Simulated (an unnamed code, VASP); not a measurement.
# One calculation of Bi, two programs

Contents of INCAR:

```
SYSTEM = Bi
  PREC = Accurate
  ENCUT = 520
  EDIFF = 1E-7
  ISMEAR = 0
  SIGMA = 0.15
  LREAL = .FALSE.
  LASPH = .TRUE.
  NELM = 60
  ALGO = Fast
  ISIF = 2
  LWAVE = .FALSE.
  LCHARG = .FALSE.
  GGA = PE
  IVDW = 12
  NBANDS = 14
```

The input KPOINTS:

```
regular mesh
0
G
  18 18 18
  0 0 0
```

Contents of POSCAR:

```
Bi
1.0
   -1.8197259828      1.8197259828      2.4537185152
    1.8197259828     -1.8197259828      2.4537185152
    1.8197259828      1.8197259828     -2.4537185152
Bi
1
Direct
    0.0000000000      0.0000000000      0.0000000000
```

Input for the unnamed code:

```yaml
crystal:
  lattice:
    - [-1.8197259828, 1.8197259828, 2.4537185152]
    - [1.8197259828, -1.8197259828, 2.4537185152]
    - [1.8197259828, 1.8197259828, -2.4537185152]
  atoms:
    - { symbol: Bi, position: [0.0, 0.0, 0.0] }
basis:
  ecutwfc: 420
kpoints:
  mp_grid: { grid: [18, 18, 18] }
hamiltonian:
  xc: pbe
  dispersion: d3bj
scf:
  occupations: { method: gaussian, width: 0.15 }
output:
  forces: true
  stress: true
  eigenvalues: true
```

Alike in both runs: task single point; functional PBE; dispersion D3(BJ); k mesh 18 × 18 × 18; occupations gaussian, width 0.15 eV; no spin polarisation.

```csv
,VASP,unnamed code
version,VASP 6.6.1,unnamed code
potentials or method,"VASP PAW PBE potentials, release 64 (Bi_d)","scalar-relativistic, plane waves, PAW"
plane-wave cutoff (eV),520,420
valence electrons in the cell,15,15
```

|  | VASP | unnamed code | unnamed code less VASP |
| --- | --- | --- | --- |
| gap on the k mesh at the Fermi level (eV) | none | none | - |
| pressure (GPa) | -3.5 | -3.5 | +0.05 |
| traceless stress, the component that is largest in VASP (GPa) | -0.46 | -0.46 | -0.002 |

A gap of «none» marks a metal or a gap that the smearing closes.

Neither program's run includes spin-orbit coupling.

Cost of the runs:

|  | unnamed code | VASP |
| --- | --- | --- |
| wall time | 4.6 s | not given |
| run on | 1 thread | 1 core |
| processor | Intel Xeon 6975P-C (Granite Rapids) | AMD EPYC 9R45 (Zen 5) |
| launch command | `dft run input.yaml --threads 1 --pin off --max-ram 2048MiB --backend cpu --events-out ev --progress --plain --runs-dir out` | `mpirun -np 1 vasp_std > vasp.out` |

Each time is that of a single run on a host shared with other jobs, which can slow it. A run may also have computed things that aren't shown. The unnamed code was a development build. These times show the scale of the cost.
